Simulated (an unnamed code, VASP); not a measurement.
BeS in VASP and in the unnamed code

```xyz
2
Lattice="0.0000 2.4352 2.4352 2.4352 0.0000 2.4352 2.4352 2.4352 0.0000" Properties=species:S:1:pos:R:3 pbc="T T T"
Be    0.0000    0.0000    0.0000
S     1.2176    1.2176    1.2176
```

Alike in both runs: task relaxation of cell and atoms; functional PBE; dispersion D3(BJ); k mesh 8 × 8 × 8; occupations gaussian, width 0.02 eV; no spin polarisation.

|  | VASP | unnamed code |
| --- | --- | --- |
| version | VASP 6.6.1 | unnamed code |
| potentials or method | VASP PAW PBE potentials, release 64 (Be, S) | scalar-relativistic, plane waves, PAW |
| plane-wave cutoff (eV) | 600 | 420 |
| valence electrons in the cell | 8 | 8 |

|  | VASP | unnamed code | unnamed code less VASP |
| --- | --- | --- | --- |
| gap on the k mesh at the Fermi level, each at its own relaxed structure (eV) | 3.06 | 3.06 | -0.001 |
| relaxed volume (Å³/atom) | 13.97 | 13.96 | -0.007 |
| relaxed length of the cell vector where the two differ most in proportion (Å) | 3.406 | 3.405 | -0.0006 |

Time and hardware:

- unnamed code: 4.9 s of wall time on 2 threads of an Intel Xeon Platinum 8259CL (Skylake/Cascade Lake), started by `dft run input.yaml --threads 2 --pin off --max-ram 5120MiB --backend cpu --events-out ev --progress --plain --runs-dir out`.

Each time is that of a single run on a shared host, so it is rough. The unnamed code's time covers its whole relaxation, of 5 steps. The unnamed code was a development build.
